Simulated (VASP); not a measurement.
Write the native input for VASP 6.6.1 that does the following.

* Task: relaxation of cell and atoms
* Functional: PBE
* Potentials or basis: VASP PAW PBE potentials, release 64 (Na_pv, I, N)
* Cutoff: 600 eV
* k mesh: 3 × 3 × 3
* Occupations: gaussian, width 0.15 eV
* Spin: no spin polarisation
* Dipole correction: no
* Further INCAR settings: ALGO = Normal; EDIFF = 1e-07; IBRION = 2; EDIFFG = -0.08; NSW = 36; ISIF = 3

The structure of Na4IN lies in POSCAR:

```
Na4IN
1.0
    0.0000000000      3.9665183600      3.9665183600
    3.9665183600      0.0000000000      3.9665183600
    3.9665183600      3.9665183600      0.0000000000
Na I N
4 1 1
Direct
    0.3748467000      0.3748467000      0.8754599100
    0.3748467000      0.8754599100      0.3748467000
    0.3748467000      0.3748467000      0.3748467000
    0.8754599100      0.3748467000      0.3748467000
    0.7500000000      0.7500000000      0.7500000000
    0.0000000000      0.0000000000      0.0000000000
```

The cell was generated, and may not be a known phase.

The input as run:

INCAR

```
PREC = Accurate
ENCUT = 600
EDIFF = 1E-7
ISMEAR = 0
SIGMA = 0.15
LREAL = F
LASPH = T
NELM = 120
ALGO = Normal
ISIF = 3
LWAVE = F
LCHARG = F
GGA = PE
IBRION = 2
NSW = 36
EDIFFG = -0.08
GGA_COMPAT = F
NELMIN = 4
```

KPOINTS

```
regular mesh
0
Gamma
  3 3 3
```

Potentials or basis: VASP PAW PBE potentials, release 64 (Na_pv, I, N).

Run with:

```bash
$ cat potpaw_PBE.64/Na_pv/POTCAR potpaw_PBE.64/I/POTCAR potpaw_PBE.64/N/POTCAR > POTCAR
$ mpirun -np 1 vasp_std > vasp.out
```

Results of the run:

```json
{
  "Relaxed volume": "24.57 Å³/atom",
  "Relaxed cell": "a = 5.930 Å, b = 5.930 Å, c = 5.930 Å, α = 60.00°, β = 60.00°, γ = 60.00°",
  "Space group after relaxing (to 0.1 Å)": "F-43m (No. 216)",
  "Energy gained by relaxing": "44.6 meV/atom",
  "Ionic steps": "3",
  "Pressure after relaxing": "0.4 GPa",
  "Largest force after relaxing": "0.024 eV/Å",
  "Band gap on the k mesh": "zero (bands 20 and 21 overlap by 0.32 eV)"
}
```

Caveat: the k points lie up to 0.43 Å⁻¹ apart in the final cell; the volume moved by over 15 % at a fixed basis, so the end points are rough; semilocal functionals underestimate gaps, and a narrow one can read as zero; spin-orbit coupling is left out, which moves the levels of the heavy elements.

Run time: 2.1 min on 1 thread of Intel Xeon 8481C, with other jobs on the host, peak memory 0.34 GiB.
